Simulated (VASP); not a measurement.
Write the native input for VASP 6.6.1 that does the following.

| Quantity | Value |
| --- | --- |
| Task | single point |
| Functional | PBE |
| Potentials or basis | VASP PAW PBE potentials, release 64 (C, Ga_d) |
| Cutoff | 520 eV |
| k mesh | 2 × 2 × 1 |
| Occupations | fermi-dirac, width 0.02 eV |
| Spin | collinear spin, zero start |
| Starting moments | [0.0, 0.0, 0.0, 0.0, 0.0, 0.0, 0.0, 0.0, 0.0, 0.0, 0.0, 0.0, 0.0, 0.0, 0.0, 0.0, 0.0, 0.0, 0.0] μB |
| Dipole correction | no |
| Further INCAR settings | LREAL = Auto; ALGO = Normal; EDIFF = 1e-07; NBANDS = 62 |

The structure of GaC18 lies in POSCAR:

```
GaC18
1.0
    7.3980000000      0.0000000000      0.0000000000
   -3.6990000000      6.4068560000      0.0000000000
    0.0000000000      0.0000000000     13.0000000000
C Ga
18 1
Direct
   -0.0048250131     -0.0076254250      0.0756238462
    0.2170160548      0.1028120501      0.0759218462
   -0.0054012767      0.3252420532      0.0755282308
    0.2162827513      0.4358999172      0.0769531538
   -0.0048578446      0.6585484362      0.0757846923
    0.2168231900      0.7700948796      0.0760676154
    0.3281246871     -0.0079636564      0.0754630769
    0.5503864271      0.1032529840      0.0758706154
    0.3274344115      0.3245527916      0.0772264615
    0.5502319920      0.4352612264      0.0769622308
    0.3270869439      0.6584385539      0.0770815385
    0.5504379212      0.7708723280      0.0756970769
    0.6622502870     -0.0065315968      0.0758500000
    0.8839902773      0.1033847179      0.0754028462
    0.6619862530      0.3248565287      0.0761434615
    0.8838564330      0.4363430363      0.0753503846
    0.6626971736      0.6589369263      0.0747784615
    0.8854704740      0.7706116697      0.0756854615
    0.5632213195      0.6451006547      0.2479939231
```

These files were run (other wordings do the same):

INCAR

```
  PREC = Accurate
  ENCUT = 520
  EDIFF = 1E-7
  ISMEAR = -1
  SIGMA = 0.02
  LREAL = Auto
  LASPH = True
  NELM = 150
  ALGO = Normal
  ISIF = 2
  LWAVE = False
  LCHARG = False
  ISPIN = 2
  MAGMOM = 0 0 0 0 0 0 0 0 0 0 0 0 0 0 0 0 0 0 0
  LORBIT = 11
  GGA = PE
  NBANDS = 62
```

KPOINTS

```
Automatic mesh
0
Gamma
  2 2 1
```

Potentials or basis: VASP PAW PBE potentials, release 64 (C, Ga_d).

The run is started by

```console
$ cat potpaw_PBE.64/C/POTCAR potpaw_PBE.64/Ga_d/POTCAR > POTCAR
$ mpirun -np 1 vasp_std > vasp.out
```

Results of the run:

```
Largest force                                         : 0.172 eV/Å
Net moment                                            : 0.00 μB per cell
Valence electrons inside the program's atomic spheres : C 2.66, 2.65 (each value once); Ga 11.41
```

Caveat: the k points lie up to 0.49 Å⁻¹ apart; there is no dipole correction, which matters where the two faces differ; no moment was typed at the start, so none could form.

Wall time 16 min on 1 thread of Oxide Virtual Turin-like Processor, on a shared host, peak memory 0.91 GiB.
